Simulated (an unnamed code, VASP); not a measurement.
# Sn3GeO4: VASP beside the unnamed code

```
Sn Ge O
1.0
     5.38233    0.00000    0.00000
     0.00000    5.38233    0.00000
     0.00000    0.00000    4.96732
Sn Ge O
3 1 4
Direct
  0.00000 0.50000 0.23301
  0.50000 0.00000 0.23301
  0.50000 0.50000 0.75684
  0.00000 0.00000 0.79864
  0.75464 0.24536 0.99462
  0.24536 0.75464 0.99462
  0.75464 0.75464 0.99462
  0.24536 0.24536 0.99462
```

Alike in both runs: functional PBE; k mesh 6 × 6 × 6; occupations gaussian, width 0.02 eV; no spin polarisation.

The unnamed code relaxed the structure, and its values are those at the end. VASP's run is a single point on that final structure, the one shown.

```csv
,VASP,unnamed code
version,VASP 6.6.1,unnamed code
potentials or method,"VASP PAW PBE potentials, release 64 (Sn_d, Ge_d, O)","scalar-relativistic, plane waves, PAW"
plane-wave cutoff (eV),520,420
valence electrons in the cell,80,80
```

The unnamed code gave:

* gap on the k mesh at the Fermi level (eV): 0.72
* least direct gap on the mesh (eV): 0.76
* pressure (GPa): 0.0
* rms of the force components (eV/Å): 0.000

Q: Estimate VASP's values.

A: gap on the k mesh at the Fermi level (eV): 0.73; least direct gap on the mesh (eV): 0.77; pressure (GPa): 0.2; rms of the force components (eV/Å): 0.031.

Run times:

- unnamed code: 161 s of wall time on 1 thread of an Arm Neoverse V2, started by `dft run input.yaml --threads 1 --pin off --max-ram 2560MiB --backend cpu --events-out ev --progress --plain --runs-dir out`.

Each run was timed once on a host shared with other jobs, which can slow it. The unnamed code's time covers its whole relaxation, of 5 steps. The unnamed code was a development build. These times show the scale of the cost.
